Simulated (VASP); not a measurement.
# GaN in VASP: a series of runs, part 2 of 2

VASP 6.6.1.

## (5) Single point, PBE+D3(BJ)

This run uses another cell than the first one.

INCAR reads:

```
SYSTEM = GaN
PREC = Accurate ; ENCUT = 520
EDIFF = 1E-6 ; ISMEAR = 0
SIGMA = 0.02 ; LREAL = .FALSE.
LASPH = .TRUE. ; NELM = 120
ALGO = Normal ; ISIF = 2
LWAVE = .FALSE. ; LCHARG = .FALSE.
LDIPOL = .TRUE. ; IDIPOL = 3
DIPOL = 0.5 0.5 0.500 ; GGA = PE
IVDW = 12 ; NBANDS = 16
GGA_COMPAT = .FALSE. ; NELMDL = -8
```

KPOINTS reads:

```
regular mesh
0
G
  12 12 1
  0 0 0
```

POSCAR reads:

```
GaN
1.0
    3.3990000000      0.0000000000      0.0000000000
   -1.6995000000      2.9436203475      0.0000000000
    0.0000000000      0.0000000000     28.0000000000
Ga N
1 1
Direct
    0.3333333333      0.6666666667      0.5153035714
    0.6666666667      0.3333333333      0.4846964286
```

Potentials or basis: VASP PAW PBE potentials, release 64 (Ga_d, N).

The run is started by

```sh
> cat potpaw_PBE.64/Ga_d/POTCAR potpaw_PBE.64/N/POTCAR > POTCAR
> mpirun -np 1 vasp_std > vasp.out
```

OUTCAR:

```text
SYSTEM = GaN
   PREC = Accurate
   ENCUT = 520
   EDIFF = 1E-6
   ISMEAR = 0
   LREAL = .FALSE.
   LASPH = .TRUE.
   NELM = 120
   ISIF = 2
   GGA = PE
   IVDW = 12
   NELMDL = -8
 IVDW          = 12

 ion  position               nearest neighbor table
   1  0.333  0.667  0.515-   2 2.14   2 2.14   2 2.14
   2  0.667  0.333  0.485-   1 2.14   1 2.14   1 2.14

  LATTYP: Found a hexagonal cell.
 ALAT       =     3.3990000000
 C/A-ratio  =     8.2377169756

  Lattice vectors:

 A1 = (   3.3990000000,   0.0000000000,   0.0000000000)
 A2 = (  -1.6995000000,   2.9436203475,   0.0000000000)
 A3 = (   0.0000000000,   0.0000000000,  28.0000000000)

Analysis of symmetry for initial positions (statically):
=====================================================================
 Subroutine PRICEL returns:
 Original cell was already a primitive cell.

 Routine SETGRP: Setting up the symmetry group for a
 hexagonal supercell.

 Subroutine GETGRP returns: Found  6 space group operations
 (whereof  6 operations were pure point group operations)
 out of a pool of 24 trial point group operations.

The static configuration has the point symmetry C_3v.

Analysis of symmetry for dynamics (positions and initial velocities):
=====================================================================
 Subroutine PRICEL returns:
 Original cell was already a primitive cell.

 Routine SETGRP: Setting up the symmetry group for a
 hexagonal supercell.

 Subroutine GETGRP returns: Found  6 space group operations
 (whereof  6 operations were pure point group operations)
 out of a pool of 24 trial point group operations.

The dynamic configuration has the point symmetry C_3v.

 Subroutine INISYM returns: Found  6 space group operations
 (whereof  6 operations are pure point group operations),
 and found     1 'primitive' translations

----------------------------------------------------------------------------------------

[... 110 lines left out ...]
   LORBIT       =      0    0 simple, 1 ext, 2 COOP (PROOUT), +10 PAW based schemes
   GGA     = PE    functional components
   LHFCALC =     F    Hartree Fock is set to
   AEXX    =    0.0000 exact exchange contribution
   IVDW    =    12    specifies the selected vdW correction
   LEPSILON=     F    determine dielectric tensor
   LRPA    =     F    only Hartree local field effects (RPA)
 non-spin polarized calculation
 Gauss-broadening in eV      SIGMA  =   0.02
  energy-cutoff  :      520.00
  volume of cell :      280.15
 maximum number of plane-waves:      7593
 NGX is ok and might be reduce to    28
   NGX = 13   NGY = 13   NGZ =105

 number of electron      18.0000002 magnetization

 dipolmoment           0.000000      0.000000     -0.186013 electrons x Angstroem

 Free energy of the ion-electron system (eV)
  ---------------------------------------------------
  ext. energy  EPLUGINS =         0.00000000
  ---------------------------------------------------
  free energy    TOTEN  =        -9.52999008 eV

  energy without entropy =       -9.52999008  energy(sigma->0) =       -9.52999008

 E-fermi :  -4.2790     XC(G=0):  -1.6128

 val. band max:       -4.4318419719   @ k =   0.0000   0.0000   0.0000
 cond. band min:      -3.6029625953   @ k =   0.0000   0.0000   0.0000
 fundamental gap:      0.8288793767
 Fermi energy:        -4.2790288454

 k-point     1 :       0.0000    0.0000    0.0000
  band No.  band energies     occupation
      1     -18.5261      2.00000
      2     -18.2267      2.00000
      3     -18.2267      2.00000
      4     -18.1367      2.00000
      5     -18.1367      2.00000
      6     -17.3828      2.00000
[... 338 lines left out ...]
      3     -18.2451      2.00000
      4     -18.1608      2.00000
      5     -18.0769      2.00000
      6     -15.8478      2.00000
[... 8 lines left out ...]
     15       4.8667      0.00000
     16       4.8803      0.00000

------------------------ aborting loop because EDIFF is reached ----------------------------------------

 vacuum level on the upper side and lower side of the slab       (xc-potential included)        -1.657         1.643

 Edisp (eV)   -0.15518

 E8    (eV) :    -0.0660

  FORCE on cell =-STRESS in cart. coord.  units (eV):
  Direction    XX          YY          ZZ          XY          YZ          ZX
  --------------------------------------------------------------------------------------
  -------------------------------------------------------------------------------------
  Total      -4.18913    -4.18913    -3.51878    -0.00000     0.00000     0.00000
  in kB     -23.95762   -23.95762   -20.12390    -0.00000     0.00000     0.00000
  external pressure =      -22.68 kB  Pullay stress =        0.00 kB

 VOLUME and BASIS-vectors are now :
 -----------------------------------------------------------------------------
  energy-cutoff  :      520.00
  volume of cell :      280.15
      direct lattice vectors                 reciprocal lattice vectors
     3.399000000  0.000000000  0.000000000     0.294204178  0.169858861  0.000000000
    -1.699500000  2.943620348  0.000000000     0.000000000  0.339717722  0.000000000
     0.000000000  0.000000000 28.000000000     0.000000000  0.000000000  0.035714286

 POSITION                                       TOTAL-FORCE (eV/Angst)
 -----------------------------------------------------------------------------------
     -0.00000      1.96241     14.42850        -0.000000     -0.000000     -4.101275
      1.69950      0.98121     13.57150         0.000000      0.000000      4.101275
 -----------------------------------------------------------------------------------
    total drift:                                0.000001     -0.000001     -0.000342

  FREE ENERGIE OF THE ION-ELECTRON SYSTEM (eV)
  ---------------------------------------------------
  free  energy   TOTEN  =        -9.6851745651 eV

  energy  without entropy=       -9.6851745651  energy(sigma->0) =       -9.68517457

 vacuum level on the upper side and lower side of the slab        -0.852         2.544
```

Run time: 2.9 min. Hardware: 1 thread of Intel Xeon (Emerald Rapids), shared host; peak memory 0.46 GiB.

What came out:

```yaml
Free_energy: -9.6852 eV
Largest_force: 4.101 eV/Å
Band_gap_on_the_k_mesh: 0.83 eV
Dispersion_energy_per_atom: -0.078 eV
```

Forces on the atoms (eV/Å):
```
Ga   0.000  0.000 -4.101
N    0.000  0.000  4.101
```

## (6) Single point, PBE+D3(BJ)

This run uses another cell than the first one.

INCAR reads:

```
ALGO = Normal ; DIPOL = 0.5 0.5 0.500
EDIFF = 1E-6 ; ENCUT = 520
GGA = PE ; GGA_COMPAT = F
IDIPOL = 3 ; ISIF = 2
ISMEAR = 0 ; IVDW = 12
LASPH = T ; LCHARG = F
LDIPOL = T ; LREAL = F
LWAVE = F ; NBANDS = 16
NELM = 120 ; NELMDL = -8
PREC = Accurate ; SIGMA = 0.02
```

KPOINTS reads:

```
k-points
0
Gamma
  12 12 1
```

POSCAR reads:

```
GaN
1.0
    3.2750000000      0.0000000000      0.0000000000
   -1.6375000000      2.8362331974      0.0000000000
    0.0000000000      0.0000000000     28.0000000000
Ga N
1 1
Direct
    0.3333333333      0.6666666667      0.5153035714
    0.6666666667      0.3333333333      0.4846964286
```

Potentials or basis: VASP PAW PBE potentials, release 64 (Ga_d, N).

The run is started by

```sh
> cat potpaw_PBE.64/Ga_d/POTCAR potpaw_PBE.64/N/POTCAR > POTCAR
> mpirun -np 1 vasp_std > vasp.out
```

Run time: 2.5 min. Hardware: 1 thread of Intel Xeon 8481C, shared host; peak memory 0.36 GiB.

The run converged. Its results:

| Quantity | Value |
| --- | --- |
| Free energy | -9.9389 eV |
| Largest force | 4.242 eV/Å |
| Band gap on the k mesh | 0.65 eV |
| Dispersion energy per atom | -0.083 eV |

Forces on the atoms (eV/Å):
```
Ga   0.000  0.000 -4.242
N    0.000  0.000  4.242
```

Levels at points of the mesh, in eV from the valence-band top:
```
           k point  band 7  band 8  band 9  band 10  band 11  band 12
(0.00, 0.00, 0.00)   -4.31    0.00    0.00     0.65     3.02     3.64
(0.50, 0.00, 0.00)   -5.24   -1.45   -1.10     1.28     3.87     6.91
```

Caveat: semilocal functionals underestimate gaps, and a narrow one can read as zero.

## (7) Overview

| cell | gap on the mesh (eV) | largest force (eV/Å) |
| --- | --- | --- |
| a = 3.337, b = 3.337, c = 28.000 Å, angles 90.0, 90.0, 120.0°, 2 atoms, atomic positions A | 1.19 | 3.38 |
| a = 3.152, b = 3.152, c = 28.000 Å, angles 90.0, 90.0, 120.0°, 2 atoms, atomic positions B | 0.36 | 4.22 |
| a = 3.090, b = 3.090, c = 28.000 Å, angles 90.0, 90.0, 120.0°, 2 atoms, atomic positions A | 0.79 | 3.13 |
| a = 3.399, b = 3.399, c = 28.000 Å, angles 90.0, 90.0, 120.0°, 2 atoms, atomic positions B | 0.83 | 4.10 |
| a = 3.275, b = 3.275, c = 28.000 Å, angles 90.0, 90.0, 120.0°, 2 atoms, atomic positions B | 0.65 | 4.24 |

Alike in all rows: task single point; level PBE+D3(BJ); potentials or basis VASP PAW PBE potentials, release 64 (Ga_d, N); no spin polarisation; k mesh 12 × 12 × 1; cutoff (eV) 520; smearing gaussian 0.02 eV.

Caveats: semilocal functionals underestimate gaps, and a narrow one can read as zero (at least some runs).

Absolute energies hang on the potentials; compare differences alone.
